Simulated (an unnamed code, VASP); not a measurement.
MoSeS in VASP and in the unnamed code

```
CELL_PARAMETERS angstrom
3.12385 0.00000 0.00000
-1.56192 2.70533 0.00000
0.00000 0.00000 24.54000
ATOMIC_POSITIONS crystal
S 0.00000 0.00000 0.55398
Mo 0.33333 0.66667 0.61686
Se 0.00000 0.00000 0.68714
```

Alike in both runs: task single point; functional PBEsol; dispersion D3(BJ); k mesh 12 × 12 × 1; occupations gaussian, width 0.04 eV; no spin polarisation.

|  | VASP | unnamed code |
| --- | --- | --- |
| version | VASP 6.6.1 | unnamed code |
| potentials or method | VASP PAW PBE potentials, release 64 (S, Mo_sv, Se), cutoff 400 eV | scalar-relativistic, plane waves, PAW |
| valence electrons in the cell | 26 | 36 |

|  | VASP | unnamed code | unnamed code less VASP |
| --- | --- | --- | --- |
| gap on the k mesh at the Fermi level (eV) | 1.64 | 1.64 | -0.003 |
| least direct gap on the mesh (eV) | 2.00 | 2.00 | -0.003 |
| rms of the force components (eV/Å) | 0.049 | 0.053 | +0.0034 |

VASP's potentials were made for PBE, not for PBEsol, and the unnamed code warns of the same on its side. Atom by atom the forces differ by 0.024 eV/Å (rms over components). VASP's potentials hold 26 valence electrons a cell and the unnamed code's 36, so a difference there can come from the potentials and not from the codes.

Time and hardware:

|  | VASP | unnamed code |
| --- | --- | --- |
| wall time | not given | 7.7 s |
| run on | 1 core | 2 threads |
| processor | AMD EPYC 7R43 (Zen 3) | Intel Xeon Platinum 8375C (Ice Lake) |
| launch command | `mpirun -np 1 vasp_std > vasp.out` | `dft run input.yaml --threads 2 --pin off --max-ram 5120MiB --backend cpu --events-out ev --progress --plain --runs-dir out` |

Each time is that of a single run on a shared host, so it is rough. A time includes anything else that the run computed. The unnamed code was a development build.
